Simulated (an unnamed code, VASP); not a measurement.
# One calculation of Ta2N, two programs

```xyz
9
Lattice="5.0964 0.0000 0.0000 -2.5482 4.4136 0.0000 0.0000 0.0000 5.1407" Properties=species:S:1:pos:R:3 pbc="T T T"
Ta    1.6690    2.8908    3.8689
Ta   -0.8792    1.5228    3.8689
Ta    1.7584    0.0000    3.8689
Ta    0.8792    1.5228    1.2718
Ta   -1.6690    2.8908    1.2718
Ta    3.3380    0.0000    1.2718
N     2.5482    1.4712    2.5704
N     0.0000    2.9424    2.5704
N     0.0000    0.0000    0.0000
```

Alike in both runs: task single point; functional LDA; k mesh 9 × 9 × 8; occupations gaussian, width 0.15 eV; no spin polarisation.

|  | VASP | unnamed code |
| --- | --- | --- |
| version | VASP 6.6.1 | unnamed code |
| potentials or method | VASP PAW LDA potentials, release 64 (Ta_pv, N), cutoff 520 eV | scalar-relativistic, plane waves, PAW |
| valence electrons in the cell | 81 | 93 |

```csv
,VASP,unnamed code,unnamed code less VASP
gap on the k mesh at the Fermi level (eV),none,none,-
pressure (GPa),2.7,1.2,-1.60
"traceless stress, the component that is largest in VASP (GPa)",-13.35,-13.34,+0.011
rms of the force components (eV/Å),0.796,0.788,-0.0082
```

LDA's correlation is that of Perdew and Zunger in VASP and of Perdew and Wang (1992) in the unnamed code. Atom by atom the forces differ by 0.012 eV/Å (rms over components). A gap of «none» marks a metal or a gap that the smearing closes. VASP's potentials hold 81 valence electrons a cell and the unnamed code's 93, so a difference there can come from the potentials and not from the codes.

Neither program's run includes spin-orbit coupling.

How long it took:

- unnamed code: 8.2 s of wall time on 4 threads of an AMD EPYC 7R43 (Zen 3), started by `dft run input.yaml --threads 4 --pin off --max-ram 8192MiB --backend cpu --events-out ev --progress --plain --runs-dir out`.

Each time is that of a single run on a host shared with other jobs, which can slow it. A time includes anything else that the run computed. The unnamed code was a development build.
